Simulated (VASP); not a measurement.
## Cu: single point with LDA

Cu:

```
CELL_PARAMETERS angstrom
-1.49420 1.49420 1.32177
1.49420 -1.49420 1.32177
1.49420 1.49420 -1.32177
ATOMIC_POSITIONS crystal
Cu 0.00000 0.00000 0.00000
```

| Item | Value |
| --- | --- |
| Program | VASP 6.6.1 |
| Task | single point |
| Functional | LDA |
| Potentials or basis | VASP PAW LDA potentials, release 64 (Cu) |
| Cutoff | 520 eV |
| k mesh | 24 × 24 × 24 |
| Occupations | gaussian, width 0.15 eV |
| Spin | no spin polarisation |

```
Pressure               : -10.4 GPa
Band gap on the k mesh : zero (an odd number of electrons rules out a gap without spin polarisation)
```

Stress tensor (GPa, compression positive):
```
-10.68   0.00   0.00
  0.00 -10.68   0.00
  0.00   0.00  -9.80
```

Levels at points of the mesh, in eV from the Fermi level:
| k point | band 4 | band 5 | band 6 | band 7 | band 8 | band 9 |
| --- | --- | --- | --- | --- | --- | --- |
| (0.00, 0.00, 0.00) | -2.95 | -2.48 | -1.92 | 23.36 | 23.36 | 27.10 |
| (0.50, 0.00, 0.00) | -1.76 | -1.42 | -0.21 | 4.85 | 16.38 | 16.55 |
| (0.50, 0.50, 0.00) | -2.15 | -1.46 | -1.14 | 3.47 | 19.88 | 20.04 |
| (0.50, 0.50, 0.50) | -1.61 | -1.49 | 6.67 | 6.67 | 11.46 | 12.56 |

It took 63 s on 1 thread of Intel(R) Xeon(R) 6975P-C (Granite Rapids), on a shared host, peak memory 0.25 GiB.

Caveat: the cell stands under tension.
